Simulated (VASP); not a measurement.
# TlBr (Pm-3m) in VASP: a series of runs

The runs below take TlBr through single point, with PBE.

Program: VASP 6.6.1. These are calculated values, not measurements. Logs are shortened: lines on timing, memory, paths and dates and some standing lists are left out, and cuts for length are marked.

## Step 1: The cell of the first run

It takes space group Pm-3m (No. 221, cubic). The conventional cell has a = 4.001 Å, b = 4.001 Å, c = 4.001 Å, α = 90.00°, β = 90.00°, γ = 90.00°. Within 4.6 Å of Tl (site symmetry m-3m) lie 8 Br at 3.46 Å and 6 Tl at 4.00 Å. Within 4.6 Å of Br (site symmetry m-3m) lie 8 Tl at 3.46 Å and 6 Br at 4.00 Å.

## Step 2: Single point, PBE

Input file INCAR:

```
PREC = Accurate ; ENCUT = 500
EDIFF = 1E-6 ; ISMEAR = -1
SIGMA = 0.1 ; LREAL = F
LASPH = T ; NELM = 120
ALGO = Normal ; ISIF = 2
LWAVE = F ; LCHARG = T
GGA = PE ; LELF = T
LVHAR = T ; NBANDS = 17
GGA_COMPAT = F
```

Input file KPOINTS:

```
Automatic mesh
0
Gamma
  5 5 5
```

Input file POSCAR:

```
TlBr
1.0
    4.0007890000      0.0000000000      0.0000000000
    0.0000000000      4.0007890000      0.0000000000
    0.0000000000      0.0000000000      4.0007890000
Tl Br
1 1
Direct
    0.0000000000      0.0000000000      0.0000000000
    0.5000000000      0.5000000000      0.5000000000
```

Potentials or basis: VASP PAW PBE potentials, release 64 (Tl_d, Br).

The run is started by

```
cat potpaw_PBE.64/Tl_d/POTCAR potpaw_PBE.64/Br/POTCAR > POTCAR
mpirun -np 1 vasp_std > vasp.out
```

OUTCAR:

```text
PREC = Accurate
   ENCUT = 500
   EDIFF = 1E-6
   ISMEAR = -1
   LREAL = F
   LASPH = T
   NELM = 120
   ISIF = 2
   GGA = PE

 ion  position               nearest neighbor table
   1  0.000  0.000  0.000-   2 3.46   2 3.46   2 3.46   2 3.46   2 3.46   2 3.46   2 3.46   2 3.46

   2  0.500  0.500  0.500-   1 3.46   1 3.46   1 3.46   1 3.46   1 3.46   1 3.46   1 3.46   1 3.46

  LATTYP: Found a simple cubic cell.
 ALAT       =     4.0007890000

  Lattice vectors:

 A1 = (   4.0007890000,   0.0000000000,   0.0000000000)
 A2 = (   0.0000000000,   4.0007890000,   0.0000000000)
 A3 = (   0.0000000000,   0.0000000000,   4.0007890000)

Analysis of symmetry for initial positions (statically):
=====================================================================
 Subroutine PRICEL returns:
 Original cell was already a primitive cell.

 Routine SETGRP: Setting up the symmetry group for a
 simple cubic supercell.

 Subroutine GETGRP returns: Found 48 space group operations
 (whereof 48 operations were pure point group operations)
 out of a pool of 48 trial point group operations.

The static configuration has the point symmetry O_h .

Analysis of symmetry for dynamics (positions and initial velocities):
=====================================================================
 Subroutine PRICEL returns:
 Original cell was already a primitive cell.

 Routine SETGRP: Setting up the symmetry group for a
 simple cubic supercell.

 Subroutine GETGRP returns: Found 48 space group operations
 (whereof 48 operations were pure point group operations)
 out of a pool of 48 trial point group operations.

The dynamic configuration has the point symmetry O_h .

 Subroutine INISYM returns: Found 48 space group operations
 (whereof 48 operations are pure point group operations),
 and found     1 'primitive' translations

----------------------------------------------------------------------------------------

                                     Primitive cell

  volume of cell :      64.0379

  direct lattice vectors                    reciprocal lattice vectors
     4.000789000  0.000000000  0.000000000     0.249950697  0.000000000  0.000000000
     0.000000000  4.000789000  0.000000000     0.000000000  0.249950697  0.000000000
     0.000000000  0.000000000  4.000789000     0.000000000  0.000000000  0.249950697

  length of vectors
     4.000789000  4.000789000  4.000789000     0.249950697  0.249950697  0.249950697

  position of ions in fractional coordinates (direct lattice)
     0.000000000  0.000000000  0.000000000
     0.500000000  0.500000000  0.500000000

  ion indices of the primitive-cell ions
   primitive index   ion index
                 1           1
                 2           2

----------------------------------------------------------------------------------------

 KPOINTS: Automatic mesh

Automatic generation of k-mesh.
 Grid dimensions read from file:
 generate k-points for:    5    5    5

 Generating k-lattice:

  Cartesian coordinates                     Fractional coordinates (reciprocal lattice)
     0.049990139  0.000000000  0.000000000     0.200000000  0.000000000  0.000000000
     0.000000000  0.049990139  0.000000000     0.000000000  0.200000000  0.000000000
     0.000000000  0.000000000  0.049990139     0.000000000  0.000000000  0.200000000

  Length of vectors
     0.049990139  0.049990139  0.049990139

  Shift w.r.t. Gamma in fractional coordinates (k-lattice)
     0.000000000  0.000000000  0.000000000

 Subroutine IBZKPT returns following result:
 ===========================================

 Found     10 irreducible k-points:

 Following reciprocal coordinates:
            Coordinates               Weight
  0.000000  0.000000  0.000000      1.000000
  0.200000  0.000000  0.000000      6.000000
  0.400000  0.000000  0.000000      6.000000
  0.200000  0.200000  0.000000     12.000000
  0.400000  0.200000  0.000000     24.000000
  0.400000  0.400000  0.000000     12.000000
  0.200000  0.200000  0.200000      8.000000
  0.400000  0.200000  0.200000     24.000000
  0.400000  0.400000  0.200000     24.000000
  0.400000  0.400000  0.400000      8.000000
   k-points           NKPTS =     10   k-points in BZ     NKDIM =     10   number of bands    NBANDS=     17
   number of dos      NEDOS =    301   number of ions     NIONS =      2
   total plane-waves  NPLWV =  27000
   dimension x,y,z NGX =    30 NGY =   30 NGZ =   30
   dimension x,y,z NGXF=    60 NGYF=   60 NGZF=   60
   ions per type =               1   1
   NGX,Y,Z   is equivalent  to a cutoff of  12.47, 12.47, 12.47 a.u.
   NGXF,Y,Z  is equivalent  to a cutoff of  24.93, 24.93, 24.93 a.u.
 SYSTEM =  unknown system
   PREC   = accura    normal or accurate (medium, high low for compatibility)
   ISTART =      0    job   : 0-new  1-cont  2-samecut
   ICHARG =      2    charge: 1-file 2-atom 10-const
   ISPIN  =      1    spin polarized calculation?
   LNONCOLLINEAR =      F non collinear calculations
   LSORBIT =      F    spin-orbit coupling
   LASPH  =      T    aspherical Exc in radial PAW
   ENCUT  =  500.0 eV  36.75 Ry    6.06 a.u.   7.29  7.29  7.29*2*pi/ulx,y,z
   NELM   =    120;   NELMIN=  2; NELMDL= -5     # of ELM steps
   EDIFF  = 0.1E-05   stopping-criterion for ELM
   LREAL  =      F    real-space projection
   EDIFFG = 0.1E-04   stopping-criterion for IOM
   NSW    =      0    number of steps for IOM
   IBRION =     -1    ionic relax: 0-MD 1-quasi-New 2-CG
   NFREE  =      0    steps in history (QN), initial steepest desc. (CG)
   ISIF   =      2    stress and relaxation
   ISYM   =      2    0-nonsym 1-usesym 2-fastsym
   POTIM  = 0.5000    time-step for ionic-motion
   TEBEG  =    0.0;   TEEND  =   0.0 temperature during run
   PSTRESS=    0.0 pullay stress
   NELECT =      20.0000    total number of electrons
   NUPDOWN=      -1.0000    fix difference up-down
   EMIN   =  10.00;   EMAX   =-10.00  energy-range for DOS
   EFERMI =   0.00;   METHOD = LEGACY
   ISMEAR =    -1;   SIGMA  =   0.10  broadening in eV -4-tet -1-fermi 0-gaus
   EFERMI_NEDOS =   21; number of points for ismear=-14 and -15
   IALGO  =     38    algorithm
   IMIX   =      4    mixing-type and parameters
     AMIX     =   0.40;   BMIX     =  1.00
     AMIX_MAG =   1.60;   BMIX_MAG =  1.00
  volume/ion in A,a.u.               =      32.02       216.07
  Fermi-wavevector in a.u.,A,eV,Ry     =   1.110723  2.098963 16.785590  1.233706
  Thomas-Fermi vector in A             =   2.247278
   LORBIT       =      0    0 simple, 1 ext, 2 COOP (PROOUT), +10 PAW based schemes
   GGA     = PE    functional components
   LHFCALC =     F    Hartree Fock is set to
   AEXX    =    0.0000 exact exchange contribution
   IVDW    =     0    specifies the selected vdW correction
   LEPSILON=     F    determine dielectric tensor
   LRPA    =     F    only Hartree local field effects (RPA)
 non-spin polarized calculation
  energy-cutoff  :      500.00
  volume of cell :       64.04
 maximum number of plane-waves:      1647
 NGX is ok and might be reduce to    30

 number of electron      20.0000006 magnetization

 Free energy of the ion-electron system (eV)
  ---------------------------------------------------
  ext. energy  EPLUGINS =         0.00000000
  ---------------------------------------------------
  free energy    TOTEN  =        -5.53905016 eV

  energy without entropy =       -5.53904914  energy(sigma->0) =       -5.53904965

 E-fermi :   3.3331     XC(G=0):  -8.8956

 val. band max:        1.9744590186   @ k =   0.2000   0.2000   0.2000
 cond. band min:       4.6027306280   @ k =   0.4000   0.0000   0.0000
 fundamental gap:      2.6282716094
 Fermi energy:         3.3331117464

 k-point     1 :       0.0000    0.0000    0.0000
  band No.  band energies     occupation
      1     -11.4270      2.00000
      2      -7.8591      2.00000
      3      -7.8591      2.00000
      4      -7.6905      2.00000
      5      -7.6905      2.00000
      6      -7.6905      2.00000
[... 9 lines left out ...]
     16      13.2310      0.00000
     17      15.6352      0.00000

 k-point     2 :       0.2000    0.0000    0.0000
  band No.  band energies     occupation
      1     -11.3526      2.00000
      2      -7.8558      2.00000
      3      -7.8157      2.00000
      4      -7.7102      2.00000
      5      -7.7102      2.00000
      6      -7.6887      2.00000
[... 9 lines left out ...]
     16      14.8656      0.00000
     17      14.9878      0.00000

 k-point     3 :       0.4000    0.0000    0.0000
  band No.  band energies     occupation
      1     -11.2252      2.00000
      2      -7.8504      2.00000
      3      -7.7483      2.00000
      4      -7.7418      2.00000
      5      -7.7418      2.00000
      6      -7.6859      2.00000
[... 9 lines left out ...]
     16      14.1365      0.00000
     17      15.7300      0.00000

 k-point     4 :       0.2000    0.2000    0.0000
  band No.  band energies     occupation
      1     -11.2898      2.00000
      2      -7.8335      2.00000
      3      -7.7892      2.00000
      4      -7.7189      2.00000
      5      -7.7098      2.00000
      6      -7.7046      2.00000
[... 9 lines left out ...]
     16      13.1557      0.00000
     17      13.9708      0.00000

 k-point     5 :       0.4000    0.2000    0.0000
  band No.  band energies     occupation
      1     -11.1840      2.00000
      2      -7.8220      2.00000
      3      -7.7368      2.00000
      4      -7.7305      2.00000
      5      -7.7231      2.00000
      6      -7.7022      2.00000
[... 9 lines left out ...]
     16      13.8849      0.00000
     17      14.5323      0.00000

 k-point     6 :       0.4000    0.4000    0.0000
  band No.  band energies     occupation
      1     -11.1162      2.00000
      2      -7.7958      2.00000
      3      -7.7295      2.00000
      4      -7.7276      2.00000
      5      -7.7060      2.00000
      6      -7.6649      2.00000
[... 9 lines left out ...]
     16      12.8678      0.00000
     17      13.6152      0.00000

 k-point     7 :       0.2000    0.2000    0.2000
  band No.  band energies     occupation
      1     -11.2331      2.00000
      2      -7.7866      2.00000
      3      -7.7866      2.00000
      4      -7.7272      2.00000
      5      -7.7272      2.00000
      6      -7.7036      2.00000
[... 9 lines left out ...]
     16      14.5795      0.00000
     17      14.9266      0.00000

 k-point     8 :       0.4000    0.2000    0.2000
  band No.  band energies     occupation
      1     -11.1379      2.00000
      2      -7.7817      2.00000
      3      -7.7638      2.00000
      4      -7.7280      2.00000
      5      -7.7093      2.00000
      6      -7.7073      2.00000
[... 9 lines left out ...]
     16      13.2396      0.00000
     17      15.4469      0.00000

 k-point     9 :       0.4000    0.4000    0.2000
  band No.  band energies     occupation
      1     -11.0610      2.00000
      2      -7.7686      2.00000
      3      -7.7567      2.00000
      4      -7.7438      2.00000
      5      -7.7178      2.00000
      6      -7.6633      2.00000
[... 9 lines left out ...]
     16      13.4540      0.00000
     17      15.6741      0.00000

 k-point    10 :       0.4000    0.4000    0.4000
  band No.  band energies     occupation
      1     -10.9674      2.00000
      2      -7.8023      2.00000
      3      -7.8023      2.00000
      4      -7.7691      2.00000
      5      -7.6611      2.00000
      6      -7.6611      2.00000
[... 9 lines left out ...]
     16      14.1677      0.00000
     17      18.1492      0.00000

------------------------ aborting loop because EDIFF is reached ----------------------------------------

  FORCE on cell =-STRESS in cart. coord.  units (eV):
  Direction    XX          YY          ZZ          XY          YZ          ZX
  --------------------------------------------------------------------------------------
  -------------------------------------------------------------------------------------
  Total        0.3189428      0.3189428      0.3189428     -0.0000000      0.0000000     -0.0000000
  in kB        7.9796984      7.9796984      7.9796984     -0.0000000      0.0000000     -0.0000000
  external PRESSURE =       7.9796984 kB  Pullay stress =       0.0000000 kB

 VOLUME and BASIS-vectors are now :
 -----------------------------------------------------------------------------
  energy-cutoff  :      500.00
  volume of cell :       64.04
      direct lattice vectors                 reciprocal lattice vectors
     4.000789000  0.000000000  0.000000000     0.249950697  0.000000000  0.000000000
     0.000000000  4.000789000  0.000000000     0.000000000  0.249950697  0.000000000
     0.000000000  0.000000000  4.000789000     0.000000000  0.000000000  0.249950697

 POSITION                                       TOTAL-FORCE (eV/Angst)
 -----------------------------------------------------------------------------------
      0.00000      0.00000      0.00000         0.000000      0.000000      0.000000
      2.00039      2.00039      2.00039         0.000000      0.000000      0.000000
 -----------------------------------------------------------------------------------
    total drift:                               -0.000000     -0.000000     -0.000000

  FREE ENERGIE OF THE ION-ELECTRON SYSTEM (eV)
  ---------------------------------------------------
  free  energy   TOTEN  =        -5.5390501591 eV

  energy  without entropy=       -5.5390491417  energy(sigma->0) =       -5.53904965
```

Run time: 8.3 s. Hardware: 1 thread of AMD EPYC 7R13 (Zen 3), shared host; peak memory 0.14 GiB.

Results:

```
Free energy            : -5.5391 eV
Pressure               : 0.8 GPa
Band gap on the k mesh : 2.63 eV (least direct gap 2.66 eV)
```

Levels at points of the mesh, in eV from the valence-band top:
| k point | band 6 | band 7 | band 8 | band 9 | band 10 | band 11 | band 12 | band 13 | band 14 | band 15 |
| --- | --- | --- | --- | --- | --- | --- | --- | --- | --- | --- |
| (0.00, 0.00, 0.00) | -9.66 | -4.37 | -0.99 | -0.99 | -0.99 | 7.30 | 7.30 | 7.42 | 7.42 | 7.42 |

Caveat: spin-orbit coupling is left out, which moves the levels of the heavy elements; an odd mesh through Γ misses points on the zone boundary, where band edges can lie.

(Part 1 of 2 ends here.)
